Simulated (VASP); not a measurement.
The system is CoO.

```
CELL_PARAMETERS angstrom
0.00000 2.34364 2.34364
2.34364 0.00000 2.34364
2.34364 2.34364 0.00000
ATOMIC_POSITIONS crystal
Co 0.00000 0.00000 0.00000
O 0.25000 0.25000 0.25000
```

Base run:

- Program: VASP 6.6.1
- Functional: PBEsol
- Potentials or basis: VASP PAW PBE potentials, release 64 (Co, O)
- Cutoff: 600 eV
- k mesh: 7 × 7 × 7
- Occupations: gaussian, width 0.05 eV
- Spin: collinear spin, ferromagnetic start
- Starting moments: [2.75, 0.2] μB
- Hubbard terms: Co d U = 4.0 eV, J = 0.9 eV

Its results: pressure -10.9 GPa; site moments Co +2.71; O +0.17 μB.

The run is repeated on the same cell with these changes: moments at the start from [2.75, 0.2] to [2.59, 0.1]; fixed moment from none to 2.7 μB. What comes out?

Pressure -14.3 GPa; site moments Co +2.55; O +0.09 μB.

Caveats: the cell stands under tension; the PAW data sets were made with another functional, which shifts forces and pressure a little; a cell with one magnetic atom can't hold antiferromagnetic order, which such compounds often take; the total moment is fixed, so each spin has its own Fermi level and the state may be an excited one (at least some runs).

Of two timed runs behind this (PBEsol+U single point; inputs of 2 atoms), the shorter took 36 s of wall time and the longer 46 s, on one MPI rank of Intel Xeon 8481C. Launch command: `mpirun -np 1 vasp_std > vasp.out`. The hosts were shared with other jobs.
